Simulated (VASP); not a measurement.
# Si3N2 (Pm-3m) in VASP: a series of runs, part 2 of 2

VASP 6.6.1.

## Step 3: Relaxation of cell and atoms, PBE

This run uses another cell than the first one, of 13.28 Å³/atom.

INCAR

```
SYSTEM = Si3N2
PREC = Accurate
ENCUT = 600
EDIFF = 1E-7
ISMEAR = 0
SIGMA = 0.1
LREAL = .False.
LASPH = .True.
NELM = 120
ALGO = Normal
ISIF = 3
LWAVE = .False.
LCHARG = .False.
GGA = PE
IBRION = 2
NSW = 100
EDIFFG = -0.01
GGA_COMPAT = .False.
NELMIN = 4
```

KPOINTS

```
regular mesh
0
Gamma
  10 10 10
  0 0 0
```

POSCAR

```
Si3N2
1.0
    4.0498194023      0.0000000000      0.0000000000
    0.0000000000      4.0498194023      0.0000000000
    0.0000000000      0.0000000000      4.0498194023
Si N
3 2
Direct
    0.5000000000      0.0000000000      0.0000000000
    0.0000000000      0.5000000000      0.0000000000
    0.0000000000      0.0000000000      0.5000000000
    0.0000000000      0.0000000000      0.0000000000
    0.5000000000      0.5000000000      0.5000000000
```

Potentials or basis: VASP PAW PBE potentials, release 64 (Si, N).

The run is started by

```sh
cat potpaw_PBE.64/Si/POTCAR potpaw_PBE.64/N/POTCAR > POTCAR
mpirun -np 1 vasp_std > vasp.out
```

OUTCAR:

```text
SYSTEM = Si3N2
   PREC = Accurate
   ENCUT = 600
   EDIFF = 1E-7
   ISMEAR = 0
   LREAL = .False.
   LASPH = .True.
   NELM = 120
   ISIF = 3
   GGA = PE
   IBRION = 2
   NSW = 100
   EDIFFG = -0.01
   NELMIN = 4

 ion  position               nearest neighbor table
   1  0.500  0.000  0.000-   4 2.02   4 2.02   2 2.86   3 2.86   2 2.86   2 2.86   3 2.86   3 2.86
                             3 2.86   2 2.86
   2  0.000  0.500  0.000-   4 2.02   4 2.02   1 2.86   3 2.86   1 2.86   3 2.86   3 2.86   3 2.86
                             1 2.86   1 2.86
   3  0.000  0.000  0.500-   4 2.02   4 2.02   1 2.86   1 2.86   2 2.86   2 2.86   2 2.86   2 2.86
                             1 2.86   1 2.86
   4  0.000  0.000  0.000-   1 2.02   2 2.02   3 2.02   3 2.02   2 2.02   1 2.02
   5  0.500  0.500  0.500-

  LATTYP: Found a simple cubic cell.
 ALAT       =     4.0498194023

  Lattice vectors:

 A1 = (   4.0498194023,   0.0000000000,   0.0000000000)
 A2 = (   0.0000000000,   4.0498194023,   0.0000000000)
 A3 = (   0.0000000000,   0.0000000000,   4.0498194023)

Analysis of symmetry for initial positions (statically):
=====================================================================
 Subroutine PRICEL returns:
 Original cell was already a primitive cell.

 Routine SETGRP: Setting up the symmetry group for a
 simple cubic supercell.

 Subroutine GETGRP returns: Found 48 space group operations
 (whereof 48 operations were pure point group operations)
 out of a pool of 48 trial point group operations.

The static configuration has the point symmetry O_h .

Analysis of symmetry for dynamics (positions and initial velocities):
=====================================================================
 Subroutine PRICEL returns:
 Original cell was already a primitive cell.

 Routine SETGRP: Setting up the symmetry group for a
 simple cubic supercell.

 Subroutine GETGRP returns: Found 48 space group operations
 (whereof 48 operations were pure point group operations)
 out of a pool of 48 trial point group operations.

The dynamic configuration has the point symmetry O_h .

 Subroutine INISYM returns: Found 48 space group operations
 (whereof 48 operations are pure point group operations),
 and found     1 'primitive' translations

----------------------------------------------------------------------------------------

                                     Primitive cell

  volume of cell :      66.4212

  direct lattice vectors                    reciprocal lattice vectors
     4.049819402  0.000000000  0.000000000     0.246924591  0.000000000  0.000000000
     0.000000000  4.049819402  0.000000000     0.000000000  0.246924591  0.000000000
     0.000000000  0.000000000  4.049819402     0.000000000  0.000000000  0.246924591

  length of vectors
     4.049819402  4.049819402  4.049819402     0.246924591  0.246924591  0.246924591

  position of ions in fractional coordinates (direct lattice)
     0.500000000  0.000000000  0.000000000
     0.000000000  0.500000000  0.000000000
     0.000000000  0.000000000  0.500000000
     0.000000000  0.000000000  0.000000000
     0.500000000  0.500000000  0.500000000

  ion indices of the primitive-cell ions
   primitive index   ion index
                 1           1
                 2           2
[... 63 lines left out ...]
   NGX,Y,Z   is equivalent  to a cutoff of  13.14, 13.14, 13.14 a.u.
   NGXF,Y,Z  is equivalent  to a cutoff of  26.27, 26.27, 26.27 a.u.
 SYSTEM =  Si3N2
   PREC   = accura    normal or accurate (medium, high low for compatibility)
   ISTART =      0    job   : 0-new  1-cont  2-samecut
   ICHARG =      2    charge: 1-file 2-atom 10-const
   ISPIN  =      1    spin polarized calculation?
   LNONCOLLINEAR =      F non collinear calculations
   LSORBIT =      F    spin-orbit coupling
   LASPH  =      T    aspherical Exc in radial PAW
   ENCUT  =  600.0 eV  44.10 Ry    6.64 a.u.   8.09  8.09  8.09*2*pi/ulx,y,z
   NELM   =    120;   NELMIN=  4; NELMDL= -5     # of ELM steps
   EDIFF  = 0.1E-06   stopping-criterion for ELM
   LREAL  =      F    real-space projection
   EDIFFG = -.1E-01   stopping-criterion for IOM
   NSW    =    100    number of steps for IOM
   IBRION =      2    ionic relax: 0-MD 1-quasi-New 2-CG
   NFREE  =      1    steps in history (QN), initial steepest desc. (CG)
   ISIF   =      3    stress and relaxation
   ISYM   =      2    0-nonsym 1-usesym 2-fastsym
   POTIM  = 0.5000    time-step for ionic-motion
   TEBEG  =    0.0;   TEEND  =   0.0 temperature during run
   PSTRESS=    0.0 pullay stress
   NELECT =      22.0000    total number of electrons
   NUPDOWN=      -1.0000    fix difference up-down
   EMIN   =  10.00;   EMAX   =-10.00  energy-range for DOS
   EFERMI =   0.00;   METHOD = LEGACY
   ISMEAR =     0;   SIGMA  =   0.10  broadening in eV -4-tet -1-fermi 0-gaus
   EFERMI_NEDOS =   21; number of points for ismear=-14 and -15
   IALGO  =     38    algorithm
   IMIX   =      4    mixing-type and parameters
     AMIX     =   0.40;   BMIX     =  1.00
     AMIX_MAG =   1.60;   BMIX_MAG =  1.00
  volume/ion in A,a.u.               =      13.28        89.65
  Fermi-wavevector in a.u.,A,eV,Ry     =   1.132696  2.140485 17.456281  1.283000
  Thomas-Fermi vector in A             =   2.269398
   LORBIT       =      0    0 simple, 1 ext, 2 COOP (PROOUT), +10 PAW based schemes
   GGA     = PE    functional components
   LHFCALC =     F    Hartree Fock is set to
   AEXX    =    0.0000 exact exchange contribution
   IVDW    =     0    specifies the selected vdW correction
   LEPSILON=     F    determine dielectric tensor
   LRPA    =     F    only Hartree local field effects (RPA)
 conjugate gradient relaxation of ions
 non-spin polarized calculation
 Gauss-broadening in eV      SIGMA  =   0.10
  energy-cutoff  :      600.00
  volume of cell :       66.42
 maximum number of plane-waves:      2272
   NGX = 17   NGY = 17   NGZ = 17

 number of electron      22.0000004 magnetization

 Free energy of the ion-electron system (eV)
  ---------------------------------------------------
  ext. energy  EPLUGINS =         0.00000000
  ---------------------------------------------------
  free energy    TOTEN  =       -25.25327710 eV

  energy without entropy =      -25.24205575  energy(sigma->0) =      -25.24766642

 E-fermi :   7.5213     XC(G=0): -10.8058

 val. band max:        7.5165851927   @ k =   0.4000   0.0000   0.0000
 cond. band min:       7.5344583240   @ k =   0.4000   0.4000   0.2000
 fundamental gap:      0.0178731313
 Fermi energy:         7.5213002865

 k-point     1 :       0.0000    0.0000    0.0000
  band No.  band energies     occupation
      1     -10.8239      2.00000
      2      -5.8260      2.00000
      3      -0.5186      2.00000
      4      -0.5186      2.00000
      5      -0.5186      2.00000
      6       1.6783      2.00000
      7       3.0340      2.00000
      8       3.0340      2.00000
      9       5.2220      2.00000
     10       5.2220      2.00000
     11       5.2220      2.00000
     12      10.6053      0.00000
     13      10.6053      0.00000
     14      10.6053      0.00000
[... 401 lines left out ...]
      2      -5.9781      2.00000
      3      -1.9589      2.00000
      4      -0.7800      2.00000
      5      -0.6544      2.00000
      6       1.6480      2.00000
      7       3.8847      2.00000
      8       4.7066      2.00000
      9       4.8123      2.00000
     10       5.7830      2.00000
     11       6.6017      2.00000
     12       8.2623      0.00000
     13       8.6953      0.00000
     14       9.0558      0.00000
     15      10.0773      0.00000

 [... further k-points ...]

------------------------ aborting loop because EDIFF is reached ----------------------------------------

  FORCE on cell =-STRESS in cart. coord.  units (eV):
  Direction    XX          YY          ZZ          XY          YZ          ZX
  --------------------------------------------------------------------------------------
  -------------------------------------------------------------------------------------
  Total       -0.0188043     -0.0188043     -0.0188043      0.0000000     -0.0000000     -0.0000000
  in kB       -0.4535869     -0.4535869     -0.4535869      0.0000000     -0.0000000     -0.0000000
  external PRESSURE =      -0.4535869 kB  Pullay stress =       0.0000000 kB

 VOLUME and BASIS-vectors are now :
 -----------------------------------------------------------------------------
  energy-cutoff  :      600.00
  volume of cell :       66.42
      direct lattice vectors                 reciprocal lattice vectors
     4.049819402  0.000000000  0.000000000     0.246924591  0.000000000  0.000000000
     0.000000000  4.049819402  0.000000000     0.000000000  0.246924591  0.000000000
     0.000000000  0.000000000  4.049819402     0.000000000  0.000000000  0.246924591

 POSITION                                       TOTAL-FORCE (eV/Angst)
 -----------------------------------------------------------------------------------
      2.02491      0.00000      0.00000         0.000000      0.000000      0.000000
      0.00000      2.02491      0.00000         0.000000      0.000000      0.000000
      0.00000      0.00000      2.02491         0.000000      0.000000      0.000000
      0.00000      0.00000      0.00000         0.000000      0.000000      0.000000
      2.02491      2.02491      2.02491         0.000000      0.000000      0.000000
 -----------------------------------------------------------------------------------
    total drift:                                0.000000      0.000000     -0.000000

  FREE ENERGIE OF THE ION-ELECTRON SYSTEM (eV)
  ---------------------------------------------------
  free  energy   TOTEN  =       -25.2532770950 eV

  energy  without entropy=      -25.2420557500  energy(sigma->0) =      -25.24766642

 reached required accuracy - stopping structural energy minimisation
```

Wall time 66 s (1 thread of Intel Xeon 8481C, shared host); peak memory 0.21 GiB.

What came out:

```yaml
Free_energy: -25.2533 eV
Pressure_after_relaxing: 0.0 GPa
Band_gap_on_the_k_mesh: zero (bands 11 and 12 overlap by 0.91 eV)
```

Final structure:
```yaml
crystal:
  lattice:
    - [4.04982, 0.00000, 0.00000]
    - [0.00000, 4.04982, 0.00000]
    - [0.00000, 0.00000, 4.04982]
  atoms:
    - { symbol: Si, position: [0.50000, 0.00000, 0.00000] }
    - { symbol: Si, position: [0.00000, 0.50000, 0.00000] }
    - { symbol: Si, position: [0.00000, 0.00000, 0.50000] }
    - { symbol: N, position: [0.00000, 0.00000, 0.00000] }
    - { symbol: N, position: [0.50000, 0.50000, 0.50000] }
```

Caveat: the relaxation stopped at its first step, so nothing moved.

## Step 4: Single point, PBE

This run uses another cell than the first one, of 13.28 Å³/atom.

INCAR

```
PREC = Accurate
ENCUT = 600
EDIFF = 1E-6
ISMEAR = 0
SIGMA = 0.1
LREAL = F
LASPH = T
NELM = 120
ALGO = Normal
ISIF = 2
LWAVE = F
LCHARG = F
GGA = PE
NBANDS = 19
GGA_COMPAT = F
```

KPOINTS

```
regular mesh
0
Gamma
  10 10 10
```

POSCAR is that of step 3.

The run is started by

```sh
cat potpaw_PBE.64/Si/POTCAR potpaw_PBE.64/N/POTCAR > POTCAR
mpirun -np 1 vasp_std > vasp.out
```

Wall time 40 s (1 thread of Intel Xeon 8481C, shared host); peak memory 0.21 GiB.

It converged, with:

```
Free energy            : -25.2533 eV
Pressure               : -0.1 GPa
Band gap on the k mesh : zero (bands 11 and 12 overlap by 0.91 eV)
```

Levels at points of the mesh, in eV from the Fermi level:
```tsv
k point	band 7	band 8	band 9	band 10	band 11	band 12	band 13	band 14	band 15	band 16
(0.00, 0.00, 0.00)	-4.49	-4.49	-2.30	-2.30	-2.30	3.08	3.08	3.08	3.67	3.67
(0.50, 0.00, 0.00)	-3.70	-2.96	-2.96	-0.60	0.05	0.14	1.79	1.79	2.21	2.21
(0.50, 0.50, 0.00)	-3.12	-3.12	-3.09	-2.07	-0.07	-0.07	1.51	1.51	3.16	3.16
(0.50, 0.50, 0.50)	-5.51	-5.51	0.35	0.35	0.35	1.47	1.47	1.47	3.43	5.62
```

## Step 5: Single point, PBE

INCAR

```
SYSTEM = Si3N2
ALGO = Normal ; EDIFF = 1E-6
ENCUT = 600 ; GGA = PE
GGA_COMPAT = .False. ; ISIF = 2
ISMEAR = 0 ; LASPH = .True.
LCHARG = .False. ; LREAL = .False.
LWAVE = .False. ; NBANDS = 19
NELM = 120 ; PREC = Accurate
SIGMA = 0.1
```

KPOINTS

```
k-points
0
Gamma
  4 4 4
  0 0 0
```

POSCAR, as its differences from that of step 4:

```diff
@@ -2,5 +2,5 @@
 1.0
-    4.0498194023      0.0000000000      0.0000000000
-    0.0000000000      4.0498194023      0.0000000000
-    0.0000000000      0.0000000000      4.0498194023
+    3.8911355600      0.0000000000      0.0000000000
+    0.0000000000      3.8911355600      0.0000000000
+    0.0000000000      0.0000000000      3.8911355600
 Si N
```

The run is started by

```sh
cat potpaw_PBE.64/Si/POTCAR potpaw_PBE.64/N/POTCAR > POTCAR
mpirun -np 1 vasp_std > vasp.out
```

Run time: 7.8 s. Hardware: 1 thread of Intel Xeon 8481C, shared host; peak memory 0.17 GiB.

Results (log left out):

| Quantity | Value |
| --- | --- |
| Free energy | -25.0834 eV |
| Pressure | 15.7 GPa |
| Band gap on the k mesh | zero (bands 11 and 12 overlap by 0.93 eV) |

Levels at points of the mesh, in eV from the Fermi level:
```
           k point  band 7  band 8  band 9  band 10  band 11  band 12  band 13  band 14  band 15  band 16
(0.00, 0.00, 0.00)   -4.37   -4.37   -2.74    -2.74    -2.74     3.45     3.45     3.45     4.09     4.09
(0.50, 0.00, 0.00)   -3.52   -3.52   -3.28    -0.76    -0.20     0.42     1.90     1.90     2.36     2.36
(0.50, 0.50, 0.00)   -3.76   -3.76   -3.37    -2.52    -0.29    -0.29     1.95     1.95     3.56     3.56
(0.50, 0.50, 0.50)   -6.31   -6.31    0.42     0.42     0.42     1.64     1.64     1.64     4.15     6.25
```

Caveat: the k points lie up to 0.40 Å⁻¹ apart, too coarse for converged energies and pressures of a metal.

## Step 6: Overview

```tsv
task	cell	k mesh	gap on the mesh (eV)	pressure (GPa)
relaxation of cell and atoms	relaxed from a = 3.891 Å, 5 atoms	4 × 4 × 4	none	0.0
relaxation of cell and atoms	relaxed from a = 4.050 Å, 5 atoms	10 × 10 × 10	none	0.0
single point	a = 4.050 Å, 5 atoms	10 × 10 × 10	none	-0.1
single point	a = 3.891 Å, 5 atoms	4 × 4 × 4	none	15.7
```

Alike in all rows: level PBE; potentials or basis VASP PAW PBE potentials, release 64 (Si, N); no spin polarisation; cutoff (eV) 600; smearing gaussian 0.1 eV.

Caveats: some runs use coarse meshes; the relaxation stopped at its first step, so nothing moved (at least some runs).

Total energies depend on the potentials used, so only differences within one code and one set of settings carry meaning.

The gap in the log of VASP goes by the Fermi energy; the results here count the filled bands.